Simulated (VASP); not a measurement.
Input of a VASP 6.6.1 run:

Contents of INCAR:

```
PREC = Accurate
ENCUT = 520
EDIFF = 1E-6
ISMEAR = 0
SIGMA = 0.02
LREAL = False
LASPH = True
NELM = 80
ALGO = Normal
ISIF = 2
LWAVE = False
LCHARG = False
GGA = PE
NBANDS = 25
```

The input KPOINTS:

```
regular mesh
0
Gamma
  2 2 2
```

Contents of POSCAR:

```
SiO2
1.0
   -2.3885848797      2.4146137571      3.7697606263
    2.3704856368     -2.3478870885      3.7159729780
    2.4211115729      2.3804137817     -3.7274496093
Si O
2 4
Direct
   -0.0307515946     -0.0022305666     -0.0007496808
    0.7266070421      0.2897720004      0.5390523173
    0.9500067252      0.6383290985      0.8484468233
    0.3664321211      0.2330867362      0.3625046623
    0.7375185214      0.1218099156      0.1393711296
    0.8822663358      0.0196771364      0.6449320950
```

Potentials or basis: VASP PAW PBE potentials, release 64 (Si, O).

Launch:

```console
$ cat potpaw_PBE.64/Si/POTCAR potpaw_PBE.64/O/POTCAR > POTCAR
$ mpirun -np 1 vasp_std > vasp.out
```

**Question.** What does it give for the pressure?

**Answer.** 11.5 GPa.

**Question.** Estimate the band gap on the k mesh.

**Answer.** 5.65 eV.

Stress tensor (GPa, compression positive):
```
14.21 -4.44 12.68
-4.44  8.57  5.30
12.68  5.30 11.85
```

Caveat: the k points lie up to 0.78 Å⁻¹ apart; forces of over 1 eV/Å act on the atoms, so gaps and moduli don't describe the material at rest.

Timing: the PBE single point behind this (6 atoms in its input) took 57 s on one MPI rank of Intel Xeon 8259CL. The host was shared, so the time is rough.
